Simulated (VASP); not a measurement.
A run of VASP 6.6.1 is set up as follows.

File INCAR:

```
ALGO = Normal
EDIFF = 1E-6
ENCUT = 500
GGA = PE
GGA_COMPAT = F
ISIF = 2
ISMEAR = 0
ISPIN = 2
LASPH = T
LCHARG = F
LORBIT = 11
LREAL = F
LWAVE = F
MAGMOM = -3 0
NBANDS = 23
NELM = 200
PREC = Accurate
SIGMA = 0.1
```

KPOINTS

```
k-points
0
Gamma
  3 3 2
```

The input POSCAR:

```
Hg
1.0
    3.4618096384      0.0000000000      0.0000000000
   -1.7309048192      2.9980150899      0.0000000000
    0.0000000000      0.0000000000      5.4875482800
Hg
2
Direct
    0.6666666667      0.3333333333      0.7500000000
    0.3333333333      0.6666666667      0.2500000000
```

Potentials or basis: VASP PAW PBE potentials, release 64 (Hg).

The run is started by

```bash
$ cat potpaw_PBE.64/Hg/POTCAR > POTCAR
$ mpirun -np 1 vasp_std > vasp.out
```

(1) What does it give for the band gap on the k mesh?

(2) Predict the net moment.

(3) Estimate the pressure.

Results:

(1) zero (filled and empty bands overlap).

(2) 0.00 μB per cell.

(3) 1.5 GPa.

Caveat: the k points lie up to 0.70 Å⁻¹ apart; spin-orbit coupling is left out, which moves the levels of the heavy elements.

Run time: the PBE single point behind this (2 atoms in its input) took 33 s on one MPI rank of Intel Xeon Platinum 8259CL (Skylake/Cascade Lake). The host was shared with other jobs, which can slow a run.
